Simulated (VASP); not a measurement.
# Co (P6_3/mmc) in VASP: a series of runs

The runs below take Co through single point, with PBE.

Program: VASP 6.6.1. These are calculated values, not measurements. Logs are shortened: lines on timing, memory, paths and dates and some standing lists are left out, and cuts for length are marked.

**1. The cell of the first run**

It takes space group P6_3/mmc (No. 194, hexagonal). Conventional cell: a = 2.500 Å, b = 2.500 Å, c = 4.000 Å, α = 90.00°, β = 90.00°, γ = 120.00°. Co (site symmetry -6m2) has 12 Co at 2.47 to 2.50 Å within 3.3 Å.

**2. Single point, PBE**

File INCAR:

```
SYSTEM = Co
PREC = Accurate
ENCUT = 600
EDIFF = 1E-6
ISMEAR = -1
SIGMA = 0.05
LREAL = .FALSE.
LASPH = .TRUE.
NELM = 120
ALGO = Normal
ISIF = 2
LWAVE = .FALSE.
LCHARG = .FALSE.
GGA = PE
NBANDS = 16
GGA_COMPAT = .FALSE.
```

File KPOINTS:

```
Automatic mesh
0
G
  5 5 3
  0 0 0
```

File POSCAR:

```
Co
1.0
    2.5000000000      0.0000000000      0.0000000000
   -1.2500000000      2.1650635095      0.0000000000
    0.0000000000      0.0000000000      4.0000000000
Co
2
Direct
    0.3333333333      0.6666666667      0.2500000000
    0.6666666667      0.3333333333      0.7500000000
```

Potentials or basis: VASP PAW PBE potentials, release 64 (Co).

Command:

```
$ cat potpaw_PBE.64/Co/POTCAR > POTCAR
$ mpirun -np 1 vasp_std > vasp.out
```

OUTCAR:

```text
SYSTEM = Co
   PREC = Accurate
   ENCUT = 600
   EDIFF = 1E-6
   ISMEAR = -1
   LREAL = .FALSE.
   LASPH = .TRUE.
   NELM = 120
   ISIF = 2
   GGA = PE

 ion  position               nearest neighbor table
   1  0.333  0.667  0.250-   2 2.47   2 2.47   2 2.47   2 2.47   2 2.47   2 2.47
   2  0.667  0.333  0.750-   1 2.47   1 2.47   1 2.47   1 2.47   1 2.47   1 2.47

  LATTYP: Found a hexagonal cell.
 ALAT       =     2.5000000000
 C/A-ratio  =     1.6000000000

  Lattice vectors:

 A1 = (   2.5000000000,   0.0000000000,   0.0000000000)
 A2 = (  -1.2500000000,   2.1650635095,   0.0000000000)
 A3 = (   0.0000000000,   0.0000000000,   4.0000000000)

Analysis of symmetry for initial positions (statically):
=====================================================================
 Subroutine PRICEL returns:
 Original cell was already a primitive cell.

 Routine SETGRP: Setting up the symmetry group for a
 hexagonal supercell.

 Subroutine GETGRP returns: Found 24 space group operations
 (whereof 12 operations were pure point group operations)
 out of a pool of 24 trial point group operations.

The static configuration has the point symmetry D_3d.
 The point group associated with its full space group is D_6h.

Analysis of symmetry for dynamics (positions and initial velocities):
=====================================================================
 Subroutine PRICEL returns:
 Original cell was already a primitive cell.

 Routine SETGRP: Setting up the symmetry group for a
 hexagonal supercell.

 Subroutine GETGRP returns: Found 24 space group operations
 (whereof 12 operations were pure point group operations)
 out of a pool of 24 trial point group operations.

The dynamic configuration has the point symmetry D_3d.
 The point group associated with its full space group is D_6h.

 Subroutine INISYM returns: Found 24 space group operations
 (whereof 12 operations are pure point group operations),
 and found     1 'primitive' translations

----------------------------------------------------------------------------------------

                                     Primitive cell

  volume of cell :      21.6506

  direct lattice vectors                    reciprocal lattice vectors
     2.500000000  0.000000000  0.000000000     0.400000000  0.230940108  0.000000000
    -1.250000000  2.165063509  0.000000000     0.000000000  0.461880215  0.000000000
     0.000000000  0.000000000  4.000000000     0.000000000  0.000000000  0.250000000

  length of vectors
     2.500000000  2.500000000  4.000000000     0.461880215  0.461880215  0.250000000

  position of ions in fractional coordinates (direct lattice)
     0.333333333  0.666666667  0.250000000
     0.666666667  0.333333333  0.750000000

  ion indices of the primitive-cell ions
   primitive index   ion index
                 1           1
                 2           2

----------------------------------------------------------------------------------------

 KPOINTS: Automatic mesh

Automatic generation of k-mesh.
 Grid dimensions read from file:
 generate k-points for:    5    5    3

 Generating k-lattice:

  Cartesian coordinates                     Fractional coordinates (reciprocal lattice)
     0.080000000  0.046188022  0.000000000     0.200000000 -0.000000000  0.000000000
     0.000000000  0.092376043  0.000000000     0.000000000  0.200000000  0.000000000
     0.000000000  0.000000000  0.083333333     0.000000000  0.000000000  0.333333333

  Length of vectors
     0.092376043  0.092376043  0.083333333

  Shift w.r.t. Gamma in fractional coordinates (k-lattice)
     0.000000000  0.000000000  0.000000000

 Subroutine IBZKPT returns following result:
 ===========================================

 Found     10 irreducible k-points:

 Following reciprocal coordinates:
            Coordinates               Weight
  0.000000  0.000000  0.000000      1.000000
  0.200000 -0.000000  0.000000      6.000000
  0.400000  0.000000  0.000000      6.000000
  0.200000  0.200000  0.000000      6.000000
  0.400000  0.200000  0.000000      6.000000
  0.000000  0.000000  0.333333      2.000000
  0.200000 -0.000000  0.333333     12.000000
  0.400000  0.000000  0.333333     12.000000
  0.200000  0.200000  0.333333     12.000000
  0.400000  0.200000  0.333333     12.000000
   k-points           NKPTS =     10   k-points in BZ     NKDIM =     10   number of bands    NBANDS=     16
   number of dos      NEDOS =    301   number of ions     NIONS =      2
   total plane-waves  NPLWV =  12800
   dimension x,y,z NGX =    20 NGY =   20 NGZ =   32
   dimension x,y,z NGXF=    40 NGYF=   40 NGZF=   64
   ions per type =               2
   NGX,Y,Z   is equivalent  to a cutoff of  13.30, 13.30, 13.30 a.u.
   NGXF,Y,Z  is equivalent  to a cutoff of  26.60, 26.60, 26.60 a.u.
 SYSTEM =  Co
   PREC   = accura    normal or accurate (medium, high low for compatibility)
   ISTART =      0    job   : 0-new  1-cont  2-samecut
   ICHARG =      2    charge: 1-file 2-atom 10-const
   ISPIN  =      1    spin polarized calculation?
   LNONCOLLINEAR =      F non collinear calculations
   LSORBIT =      F    spin-orbit coupling
   LASPH  =      T    aspherical Exc in radial PAW
   ENCUT  =  600.0 eV  44.10 Ry    6.64 a.u.   4.99  4.99  7.99*2*pi/ulx,y,z
   NELM   =    120;   NELMIN=  2; NELMDL= -5     # of ELM steps
   EDIFF  = 0.1E-05   stopping-criterion for ELM
   LREAL  =      F    real-space projection
   EDIFFG = 0.1E-04   stopping-criterion for IOM
   NSW    =      0    number of steps for IOM
   IBRION =     -1    ionic relax: 0-MD 1-quasi-New 2-CG
   NFREE  =      0    steps in history (QN), initial steepest desc. (CG)
   ISIF   =      2    stress and relaxation
   ISYM   =      2    0-nonsym 1-usesym 2-fastsym
   POTIM  = 0.5000    time-step for ionic-motion
   TEBEG  =    0.0;   TEEND  =   0.0 temperature during run
   PSTRESS=    0.0 pullay stress
   NELECT =      18.0000    total number of electrons
   NUPDOWN=      -1.0000    fix difference up-down
   EMIN   =  10.00;   EMAX   =-10.00  energy-range for DOS
   EFERMI =   0.00;   METHOD = LEGACY
   ISMEAR =    -1;   SIGMA  =   0.05  broadening in eV -4-tet -1-fermi 0-gaus
   EFERMI_NEDOS =   21; number of points for ismear=-14 and -15
   IALGO  =     38    algorithm
   IMIX   =      4    mixing-type and parameters
     AMIX     =   0.40;   BMIX     =  1.00
     AMIX_MAG =   1.60;   BMIX_MAG =  1.00
  volume/ion in A,a.u.               =      10.83        73.05
  Fermi-wavevector in a.u.,A,eV,Ry     =   1.539367  2.908981 32.241048  2.369650
  Thomas-Fermi vector in A             =   2.645605
   LORBIT       =      0    0 simple, 1 ext, 2 COOP (PROOUT), +10 PAW based schemes
   GGA     = PE    functional components
   LHFCALC =     F    Hartree Fock is set to
   AEXX    =    0.0000 exact exchange contribution
   IVDW    =     0    specifies the selected vdW correction
   LEPSILON=     F    determine dielectric tensor
   LRPA    =     F    only Hartree local field effects (RPA)
 non-spin polarized calculation
  energy-cutoff  :      600.00
  volume of cell :       21.65
 maximum number of plane-waves:       733
 NGX is ok and might be reduce to    20
   NGX =  9   NGY =  9   NGZ = 15

 number of electron      17.9999992 magnetization

 Free energy of the ion-electron system (eV)
  ---------------------------------------------------
  ext. energy  EPLUGINS =         0.00000000
  ---------------------------------------------------
  free energy    TOTEN  =       -13.49993208 eV

  energy without entropy =      -13.43250177  energy(sigma->0) =      -13.46621693

 E-fermi :  10.1435     XC(G=0): -13.4433

 val. band max:       10.1421858070   @ k =   0.2000  -0.0000   0.3333
 cond. band min:      10.1609244965   @ k =   0.4000   0.2000   0.3333
 fundamental gap:      0.0187386895
 Fermi energy:        10.1434970360

 k-point     1 :       0.0000    0.0000    0.0000
  band No.  band energies     occupation
      1       1.3516      2.00000
      2       5.5520      2.00000
      3       8.3397      2.00000
      4       8.3397      2.00000
      5       8.3878      2.00000
      6       8.6851      2.00000
[... 8 lines left out ...]
     15      34.7688      0.00000
     16      34.7688      0.00000

 k-point     2 :       0.2000   -0.0000    0.0000
  band No.  band energies     occupation
      1       2.6897      2.00000
      2       6.2382      2.00000
      3       7.6757      2.00000
      4       7.6968      2.00000
      5       8.3990      2.00000
      6       8.6789      2.00000
[... 8 lines left out ...]
     15      29.3810      0.00000
     16      31.3249      0.00000

 k-point     3 :       0.4000    0.0000    0.0000
  band No.  band energies     occupation
      1       5.4023      2.00000
      2       6.2119      2.00000
      3       6.4868      2.00000
      4       7.7609      2.00000
      5       8.2283      2.00000
      6       8.4794      2.00000
[... 8 lines left out ...]
     15      25.2592      0.00000
     16      25.5805      0.00000

 k-point     4 :       0.2000    0.2000    0.0000
  band No.  band energies     occupation
      1       4.9076      2.00000
      2       6.7989      2.00000
      3       6.8146      2.00000
      4       7.0288      2.00000
      5       8.0842      2.00000
      6       8.4955      2.00000
[... 8 lines left out ...]
     15      21.8053      0.00000
     16      28.9192      0.00000

 k-point     5 :       0.4000    0.2000    0.0000
  band No.  band energies     occupation
      1       6.4109      2.00000
      2       6.4536      2.00000
      3       6.5105      2.00000
      4       7.3858      2.00000
      5       8.0139      2.00000
      6       8.2577      2.00000
[... 8 lines left out ...]
     15      21.8048      0.00000
     16      23.7871      0.00000

 k-point     6 :       0.0000    0.0000    0.3333
  band No.  band energies     occupation
      1       2.4536      2.00000
      2       4.8589      2.00000
      3       8.1101      2.00000
      4       8.2047      2.00000
      5       8.2047      2.00000
      6       8.2706      2.00000
[... 8 lines left out ...]
     15      32.3987      0.00000
     16      33.6043      0.00000

 k-point     7 :       0.2000   -0.0000    0.3333
  band No.  band energies     occupation
      1       3.6694      2.00000
      2       5.7826      2.00000
      3       7.2455      2.00000
      4       7.7963      2.00000
      5       8.0238      2.00000
      6       8.5003      2.00000
[... 8 lines left out ...]
     15      28.5717      0.00000
     16      30.7338      0.00000

 k-point     8 :       0.4000    0.0000    0.3333
  band No.  band energies     occupation
      1       5.4648      2.00000
      2       6.0563      2.00000
      3       6.9186      2.00000
      4       7.3352      2.00000
      5       8.6748      2.00000
      6       8.7530      2.00000
[... 8 lines left out ...]
     15      26.1536      0.00000
     16      27.2532      0.00000

 k-point     9 :       0.2000    0.2000    0.3333
  band No.  band energies     occupation
      1       5.4384      2.00000
      2       6.3935      2.00000
      3       7.2417      2.00000
      4       7.2797      2.00000
      5       8.0603      2.00000
      6       8.1744      2.00000
[... 8 lines left out ...]
     15      24.0142      0.00000
     16      25.8505      0.00000

 k-point    10 :       0.4000    0.2000    0.3333
  band No.  band energies     occupation
      1       6.1454      2.00000
      2       6.5966      2.00000
      3       7.0346      2.00000
      4       7.4850      2.00000
      5       7.7457      2.00000
      6       8.4852      2.00000
[... 8 lines left out ...]
     15      21.3139      0.00000
     16      24.1970      0.00000

------------------------ aborting loop because EDIFF is reached ----------------------------------------

  FORCE on cell =-STRESS in cart. coord.  units (eV):
  Direction    XX          YY          ZZ          XY          YZ          ZX
  --------------------------------------------------------------------------------------
  -------------------------------------------------------------------------------------
  Total       -1.2334923     -1.2334923     -1.6131467      0.0000000     -0.0000000      0.0000000
  in kB      -91.2801553    -91.2801553   -119.3751131      0.0000000     -0.0000000      0.0000000
  external PRESSURE =    -100.6451412 kB  Pullay stress =       0.0000000 kB

 VOLUME and BASIS-vectors are now :
 -----------------------------------------------------------------------------
  energy-cutoff  :      600.00
  volume of cell :       21.65
      direct lattice vectors                 reciprocal lattice vectors
     2.500000000  0.000000000  0.000000000     0.400000000  0.230940108  0.000000000
    -1.250000000  2.165063509  0.000000000     0.000000000  0.461880215  0.000000000
     0.000000000  0.000000000  4.000000000     0.000000000  0.000000000  0.250000000

 POSITION                                       TOTAL-FORCE (eV/Angst)
 -----------------------------------------------------------------------------------
     -0.00000      1.44338      1.00000         0.000000     -0.000000      0.000000
      1.25000      0.72169      3.00000        -0.000000      0.000000      0.000000
 -----------------------------------------------------------------------------------
    total drift:                               -0.000000      0.000000     -0.000000

  FREE ENERGIE OF THE ION-ELECTRON SYSTEM (eV)
  ---------------------------------------------------
  free  energy   TOTEN  =       -13.4999320824 eV

  energy  without entropy=      -13.4325017678  energy(sigma->0) =      -13.46621693
```

It took 7.7 s on 1 thread of Intel Xeon Platinum 8375C at 2.90GHz (Ice Lake), shared host; peak memory 0.13 GiB.

Results:

```
Free energy            : -13.4999 eV
Pressure               : -10.1 GPa
Band gap on the k mesh : zero (band 9 reaches 10.30 eV, above the bottom of band 10 at 9.23 eV)
```

Caveat: the k points lie up to 0.58 Å⁻¹ apart; the run has no spin polarisation. Spin polarisation is off, so any magnetic state and its effect on volume and gap are missing.

**3. Single point, PBE, collinear spin, ferromagnetic start**

File INCAR:

```
SYSTEM = Co
PREC = Accurate
ENCUT = 600
EDIFF = 1E-6
ISMEAR = -1
SIGMA = 0.05
LREAL = .FALSE.
LASPH = .TRUE.
NELM = 200
ALGO = Normal
ISIF = 2
LWAVE = .FALSE.
LCHARG = .FALSE.
ISPIN = 2
MAGMOM = 3 3
LORBIT = 11
LMAXMIX = 4
GGA = PE
NBANDS = 20
GGA_COMPAT = .FALSE.
```

File KPOINTS:

```
regular mesh
0
G
  5 5 3
  0 0 0
```

POSCAR is that of step 2.

Potentials or basis: VASP PAW PBE potentials, release 64 (Co).

Command:

```
$ cat potpaw_PBE.64/Co/POTCAR > POTCAR
$ mpirun -np 1 vasp_std > vasp.out
```

OUTCAR:

```text
SYSTEM = Co
   PREC = Accurate
   ENCUT = 600
   EDIFF = 1E-6
   ISMEAR = -1
   LREAL = .FALSE.
   LASPH = .TRUE.
   NELM = 200
   ISIF = 2
   ISPIN = 2
   LORBIT = 11
   GGA = PE

 ion  position               nearest neighbor table
   1  0.333  0.667  0.250-   2 2.47   2 2.47   2 2.47   2 2.47   2 2.47   2 2.47
   2  0.667  0.333  0.750-   1 2.47   1 2.47   1 2.47   1 2.47   1 2.47   1 2.47

  LATTYP: Found a hexagonal cell.
 ALAT       =     2.5000000000
 C/A-ratio  =     1.6000000000

  Lattice vectors:

 A1 = (   2.5000000000,   0.0000000000,   0.0000000000)
 A2 = (  -1.2500000000,   2.1650635095,   0.0000000000)
 A3 = (   0.0000000000,   0.0000000000,   4.0000000000)

Analysis of symmetry for initial positions (statically):
=====================================================================
 Subroutine PRICEL returns:
 Original cell was already a primitive cell.

 Routine SETGRP: Setting up the symmetry group for a
 hexagonal supercell.
[... 414 lines left out ...]
      2       6.1613      1.00000
      3       9.3810      1.00000
      4       9.4049      1.00000
      5       9.4049      1.00000
      6       9.7860      0.99993
[... 219 lines left out ...]
     19      35.2180      0.00000
     20      37.7021      0.00000

------------------------ aborting loop because EDIFF is reached ----------------------------------------

  FORCE on cell =-STRESS in cart. coord.  units (eV):
  Direction    XX          YY          ZZ          XY          YZ          ZX
  --------------------------------------------------------------------------------------
  -------------------------------------------------------------------------------------
  Total        0.4627174      0.4627174      0.0680360      0.0000000      0.0000000      0.0000000
  in kB       34.2417351     34.2417351      5.0347604      0.0000000      0.0000000      0.0000000
  external PRESSURE =      24.5060769 kB  Pullay stress =       0.0000000 kB

 VOLUME and BASIS-vectors are now :
 -----------------------------------------------------------------------------
  energy-cutoff  :      600.00
  volume of cell :       21.65
      direct lattice vectors                 reciprocal lattice vectors
     2.500000000  0.000000000  0.000000000     0.400000000  0.230940108  0.000000000
    -1.250000000  2.165063509  0.000000000     0.000000000  0.461880215  0.000000000
     0.000000000  0.000000000  4.000000000     0.000000000  0.000000000  0.250000000

 POSITION                                       TOTAL-FORCE (eV/Angst)
 -----------------------------------------------------------------------------------
     -0.00000      1.44338      1.00000        -0.000000     -0.000000      0.000000
      1.25000      0.72169      3.00000         0.000000      0.000000      0.000000
 -----------------------------------------------------------------------------------
    total drift:                               -0.000000      0.000000     -0.000000

  FREE ENERGIE OF THE ION-ELECTRON SYSTEM (eV)
  ---------------------------------------------------
  free  energy   TOTEN  =       -14.0278134996 eV

  energy  without entropy=      -14.0164924770  energy(sigma->0) =      -14.02215299

 total charge

# of ion       s       p       d       tot
------------------------------------------
    1        0.495   0.527   7.254   8.276
    2        0.495   0.527   7.254   8.276
--------------------------------------------------
tot          0.989   1.055  14.509  16.552

 magnetization (x)

# of ion       s       p       d       tot
------------------------------------------
    1       -0.005  -0.017   1.794   1.772
    2       -0.005  -0.017   1.794   1.772
--------------------------------------------------
tot         -0.010  -0.034   3.588   3.544
```

Run time: 21 s. Hardware: 1 thread of Intel Xeon Platinum 8375C at 2.90GHz (Ice Lake), shared host; peak memory 0.14 GiB.

Results:

* Free energy: -14.0278 eV
* Pressure: 2.5 GPa
* Net moment: 3.55 μB per cell
* Site moments: Co +1.77 μB
* Valence electrons inside the program's atomic spheres: Co 8.28

Levels at points of the mesh, in eV from the Fermi level:
Spin up:
```tsv
k point	band 8	band 9	band 10	band 11	band 12	band 13	band 14	band 15
(0.00, 0.00, 0.00)	-2.03	-2.03	-0.89	-0.89	-0.01	6.49	21.80	24.30
```
Spin down:
```tsv
k point	band 5	band 6	band 7	band 8	band 9	band 10
(0.00, 0.00, 0.00)	-0.86	-0.48	-0.48	-0.15	-0.15	0.05
```

Caveat: the k points lie up to 0.58 Å⁻¹ apart.
